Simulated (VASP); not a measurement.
Wanted: the native input for a VASP 6.6.1 run.

* Task: single point
* Functional: LDA
* Potentials or basis: VASP PAW LDA potentials, release 64 (Ti_sv, Si)
* Cutoff: 520 eV
* k mesh: 18 × 18 × 18
* Occupations: gaussian, width 0.15 eV
* Spin: no spin polarisation
* Dipole correction: no
* Further INCAR settings: ALGO = Fast; EDIFF = 1e-06; NBANDS = 17

The structure of TiSi2 lies in POSCAR:

```
TiSi2
1.0
   -1.4918812718      1.7290134802      4.2450369792
    1.4918812718     -1.7290134802      4.2450369792
    1.4918812718      1.7290134802     -4.2450369792
Ti Si
1 2
Direct
    0.0000000000      0.0000000000      0.0000000000
    0.3128021428      0.3128021428      0.0000000000
    0.6871978572      0.6871978572      0.0000000000
```

This cell differs from its parent crystal: atoms shifted along a free coordinate.

These files were run (other wordings do the same):

INCAR

```
SYSTEM = TiSi2
PREC = Accurate
ENCUT = 520
EDIFF = 1E-6
ISMEAR = 0
SIGMA = 0.15
LREAL = .FALSE.
LASPH = .TRUE.
NELM = 60
ALGO = Fast
ISIF = 2
LWAVE = .FALSE.
LCHARG = .FALSE.
GGA = CA
NBANDS = 17
```

KPOINTS

```
Automatic mesh
0
G
  18 18 18
  0 0 0
```

Potentials or basis: VASP PAW LDA potentials, release 64 (Ti_sv, Si).

The run is started by

```sh
$ cat potpaw_LDA.64/Ti_sv/POTCAR potpaw_LDA.64/Si/POTCAR > POTCAR
$ mpirun -np 1 vasp_std > vasp.out
```

It gave:

The pressure is -8.5 GPa. The largest force is 1.193 eV/Å and the band gap on the k mesh is zero (bands 10 and 11 overlap by 1.94 eV).

Caveat: the cell differs from its parent crystal (atoms shifted along a free coordinate); the stress differs along the axes, from -12 to -6 GPa; forces of over 1 eV/Å act on the atoms, so gaps and moduli don't describe the material at rest.

It took 45 min on 1 thread of Oxide Virtual Turin-like Processor (shared host), peak memory 0.64 GiB.
